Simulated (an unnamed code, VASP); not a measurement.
Two plane-wave programs on Cd

File INCAR:

```
SYSTEM = Cd
ALGO     = Normal         ! electronic algorithm
EDIFF    = 1E-6           ! SCF threshold, eV
ENCUT    = 630            ! plane-wave cutoff, eV
GGA_COMPAT= .FALSE.      
ISIF     = 2              ! what is computed and relaxed
ISMEAR   = -1             ! smearing method
LASPH    = .TRUE.         ! aspherical terms in the spheres
LCHARG   = .FALSE.        ! write CHGCAR
LREAL    = .FALSE.        ! projectors in reciprocal space
LWAVE    = .FALSE.        ! write WAVECAR
NBANDS   = 27             ! bands
NELM     = 120            ! most SCF steps
PREC     = Accurate       ! precision mode
SIGMA    = 0.1            ! smearing width, eV
```

The input KPOINTS:

```
k-points
0
G
  13 13 6
  0 0 0
```

File POSCAR:

```
Cd
1.0
    2.8818641727      0.0000000000      0.0000000000
   -1.4409320863      2.4957675838      0.0000000000
    0.0000000000      0.0000000000      5.6383707528
Cd
2
Direct
    0.3333333333      0.6666666667      0.2500000000
    0.6666666667      0.3333333333      0.7500000000
```

Input for the unnamed code:

```yaml
crystal:
  lattice:
    - [2.8818641727, 0.0, 0.0]
    - [-1.4409320863, 2.4957675838, 0.0]
    - [0.0, 0.0, 5.6383707528]
  atoms:
    - { symbol: Cd, position: [0.3333333333, 0.6666666667, 0.25] }
    - { symbol: Cd, position: [0.6666666667, 0.3333333333, 0.75] }
hamiltonian:
  xc: lda
  pseudopotentials:
    kind: paw
    paw:
      Cd: "pseudopotentials/Cd.paw"
basis:
  ecutwfc: 500
  fft_grid_basis: typed
kpoints:
  mp_grid: { grid: [13, 13, 6], shift: [0, 0, 0] }
magnetization:
  spin_polarized: false
scf:
  occupations: { method: fermi_dirac, width: 0.1 }
  lower_state_search: "off"
output:
  stress: true
```

Alike in both runs: task single point; functional LDA; k mesh 13 × 13 × 6; occupations fermi-dirac, width 0.1 eV; no spin polarisation.

|  | VASP | unnamed code |
| --- | --- | --- |
| version | VASP 6.6.1 | unnamed code |
| potentials or method | VASP PAW LDA potentials, release 64 (Cd_sv_GW) | plane waves (500 eV) with PAW, scalar-relativistic |
| plane-wave cutoff (eV) | 630 | 500 |
| valence electrons in the cell | 40 | 40 |

The unnamed code gave:

```
pressure (GPa)                                                : 0.1
traceless stress, the component that is largest in VASP (GPa) : -1.90
```

Task: What did VASP give for the same quantities?

Result: Pressure (GPa): 0.0; traceless stress, the component that is largest in VASP (GPa): -2.05.

The unnamed code warns that its potentials were made for another functional, while VASP's fit it. LDA's correlation is that of Perdew and Zunger in VASP and of Perdew and Wang (1992) in the unnamed code.

Time and hardware:

- unnamed code: 3 s of wall time on 2 threads of an Intel Xeon Platinum 8375C (Ice Lake), started by `dft run input.yaml --threads 2 --pin off --max-ram 5120MiB --backend cpu --events-out ev --progress --plain --runs-dir out`.

Each run was timed once on a shared host, so it is rough. A run may also have computed things that aren't shown. The unnamed code was a development build.
